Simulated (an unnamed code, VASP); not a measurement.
**TaN in VASP and in the unnamed code**

File INCAR:

```
SYSTEM = TaN
ALGO = Normal ; EDIFF = 1E-6
EDIFFG = -0.05 ; ENCUT = 600
IBRION = 2 ; ISIF = 3
ISMEAR = 0 ; LASPH = .True.
LCHARG = .False. ; LREAL = .False.
LWAVE = .False. ; NELM = 80
NSW = 100 ; PREC = Accurate
SIGMA = 0.1
```

Contents of KPOINTS:

```
k-points
0
Gamma
  6 6 4
  0 0 0
```

The input POSCAR:

```
TaN
1.0
    3.0480019786      0.0000000000      0.0000000000
   -1.5240009893      2.6396471442      0.0000000000
    0.0000000000      0.0000000000      4.9180000000
Ta N
2 2
Direct
    0.0000000000      0.0000000000      0.0000000000
    0.0000000000      0.0000000000      0.5000000000
    0.3333333333      0.6666666667      0.2500000000
    0.6666666667      0.3333333333      0.7500000000
```

Input for the unnamed code:

```yaml
crystal:
  lattice:
    - [3.0480019786, 0.0, 0.0]
    - [-1.5240009893, 2.6396471442, 0.0]
    - [0.0, 0.0, 4.918]
  atoms:
    - { symbol: Ta, position: [0.0, 0.0, 0.0] }
    - { symbol: Ta, position: [0.0, 0.0, 0.5] }
    - { symbol: "N", position: [0.3333333333, 0.6666666667, 0.25] }
    - { symbol: "N", position: [0.6666666667, 0.3333333333, 0.75] }
basis:
  ecutwfc: 420
kpoints:
  mp_grid: { grid: [6, 6, 4] }
hamiltonian:
  xc: lda
scf:
  occupations: { method: gaussian, width: 0.1 }
output:
  forces: true
  stress: true
  eigenvalues: true
relax:
  adjacent_minimum: "off"
  f_tol: 0.05
  max_steps: 80
  cell: { stress_tol: 0.5 }
```

Alike in both runs: task relaxation of cell and atoms; functional LDA; k mesh 6 × 6 × 4; occupations gaussian, width 0.1 eV; no spin polarisation.

```csv
,VASP,unnamed code
version,VASP 6.6.1,unnamed code
potentials or method,"VASP PAW LDA potentials, release 64 (Ta_pv, N)","scalar-relativistic, plane waves, PAW"
plane-wave cutoff (eV),600,420
valence electrons in the cell,32,36
```

```csv
,VASP,unnamed code,unnamed code less VASP
"gap on the k mesh at the Fermi level, each at its own relaxed structure (eV)",none,none,-
relaxed volume (Å³/atom),10.43,10.39,-0.040
relaxed length of the cell vector where the two differ most in proportion (Å),5.823,5.814,-0.0098
```

LDA's correlation is that of Perdew and Zunger in VASP and of Perdew and Wang (1992) in the unnamed code. A gap of «none» marks a metal or a gap that the smearing closes. VASP's potentials hold 32 valence electrons a cell and the unnamed code's 36, so a difference there can come from the potentials and not from the codes.

The k mesh is coarse, so the values compare programs but aren't converged. Spin-orbit coupling is off throughout.

How long it took:

- unnamed code: 27 s of wall time on 1 thread of an Intel Xeon at 2.5 GHz (Skylake/Cascade Lake), started by `dft run input.yaml --threads 1 --pin off --max-ram 3072MiB --backend cpu --events-out ev --progress --plain --runs-dir out`.

Each time is that of a single run on a host shared with other jobs, which can slow it. The unnamed code's time covers its whole relaxation, of 10 steps. The unnamed code was a development build. These times show the scale of the cost.
